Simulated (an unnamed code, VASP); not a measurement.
Ir in VASP and in the unnamed code

```
Ir
1.0
     0.00000    1.90609    1.90609
     1.90609    0.00000    1.90609
     1.90609    1.90609    0.00000
Ir
1
Direct
  0.00000 0.00000 0.00000
```

Alike in both runs: task single point; functional LDA; k mesh 23 × 23 × 23; occupations fermi-dirac, width 0.1 eV; no spin polarisation.

```csv
,VASP,unnamed code
version,VASP 6.6.1,unnamed code
potentials or method,"VASP PAW LDA potentials, release 64 (Ir_sv_GW)","plane waves (420 eV) with PAW, scalar-relativistic"
plane-wave cutoff (eV),560,420
valence electrons in the cell,17,17
```

VASP gave:

- pressure (GPa): -0.5

Q: Estimate the unnamed code's values.

A: Pressure (GPa): -0.2.

The unnamed code warns that its potentials were made for another functional, while VASP's fit it. LDA's correlation is that of Perdew and Zunger in VASP and of Perdew and Wang (1992) in the unnamed code.

Spin-orbit coupling is off throughout.
